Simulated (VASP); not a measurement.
Crystal: O.

```
O
1.0
     0.00000    2.17086    2.17086
     2.17086    0.00000    2.17086
     2.17086    2.17086    0.00000
O
2
Direct
  0.25000 0.25000 0.25000
  0.00000 0.00000 0.00000
```

Base run:

| Quantity | Value |
| --- | --- |
| Program | VASP 6.6.1 |
| Functional | PBE |
| Potentials or basis | VASP PAW PBE potentials, release 64 (O) |
| Cutoff | 600 eV |
| k mesh | 10 × 10 × 10 |
| Occupations | gaussian, width 0.1 eV |
| Spin | no spin polarisation |

Its results: band gap on the k mesh zero (bands 6 and 7 overlap by 1.13 eV); pressure 5.4 GPa.

After a change of settings the same cell gave: band gap on the k mesh zero (bands 6 and 7 overlap by 1.13 eV); pressure 5.9 GPa. Which change was it?
A. functional from PBE to revPBE; dispersion from none to D4
B. functional from PBE to revPBE; occupations from gaussian, width 0.1 eV to gaussian, width 0.272114 eV
C. functional from PBE to LDA; potentials or basis from VASP PAW PBE potentials, release 64 (O) to VASP PAW LDA potentials, release 64 (O)
D. k mesh from 10 × 10 × 10 to 6 × 6 × 6

A.

Caveats: the cell stands under pressure; the PAW data sets were made with another functional, which shifts forces and pressure a little (at least some runs).

Wall time of the runs with 2 atoms in the input: PBE single point (6 runs), 4.5 to 20 s each; revPBE single point, 16 s; LDA single point, 17 s; revPBE+D4 single point, 23 s. They ran on one MPI rank of Intel Xeon Platinum 8259CL (Skylake/Cascade Lake) or Intel Xeon Platinum 8488C (Sapphire Rapids). The times give a sense of scale, and aren't a controlled comparison. The hosts were shared with other jobs.
